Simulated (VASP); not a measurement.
LiAl7: single point with PBE

LiAl7:

```
Li Al
1.0
     0.00000    4.09831    4.09831
     4.09831    0.00000    4.09831
     4.09831    4.09831    0.00000
Li Al
1 7
Direct
  0.00000 0.00000 0.00000
  0.99906 0.50094 0.50094
  0.50094 0.99906 0.99906
  0.50094 0.99906 0.50094
  0.99906 0.50094 0.99906
  0.50094 0.50094 0.99906
  0.99906 0.99906 0.50094
  0.25000 0.25000 0.25000
```

The cell was generated, and may not be a known phase.

| Quantity | Value |
| --- | --- |
| Program | VASP 6.6.1 |
| Task | single point |
| Functional | PBE |
| Potentials or basis | VASP PAW PBE potentials, release 64 (Li_sv, Al) |
| Cutoff | 750 eV |
| k mesh | 4 × 4 × 4 |
| Occupations | gaussian, width 0.1 eV |
| Spin | no spin polarisation |

```yaml
Pressure: 25.2 GPa
Largest_force: 6.217 eV/Å
Band_gap_on_the_k_mesh: zero (bands 12 and 13 overlap by 1.56 eV)
```

Forces in eV/Å, atoms in the order of the input:
```
Li   0.000  0.000  0.000
Al   6.217  0.000  0.000
Al  -6.217  0.000  0.000
Al   0.000  6.217  0.000
Al   0.000 -6.217  0.000
Al   0.000  0.000  6.217
Al   0.000  0.000 -6.217
Al   0.000  0.000  0.000
```

Levels at points of the mesh, in eV from the Fermi level:
| k point | band 10 | band 11 | band 12 | band 13 | band 14 | band 15 |
| --- | --- | --- | --- | --- | --- | --- |
| (0.00, 0.00, 0.00) | -2.38 | -2.38 | -2.38 | -1.51 | -1.51 | 0.38 |
| (0.50, 0.00, 0.00) | -0.66 | -0.66 | -0.28 | -0.28 | 0.05 | 0.35 |
| (0.50, 0.50, 0.00) | -1.09 | 0.00 | 0.00 | 0.01 | 0.40 | 1.28 |

Wall time 66 s on 1 thread of Intel(R) Xeon(R) Processor (Emerald Rapids), on a shared host, peak memory 0.38 GiB.

Caveat: the cell stands under pressure; forces of over 1 eV/Å act on the atoms, so gaps and moduli don't describe the material at rest.
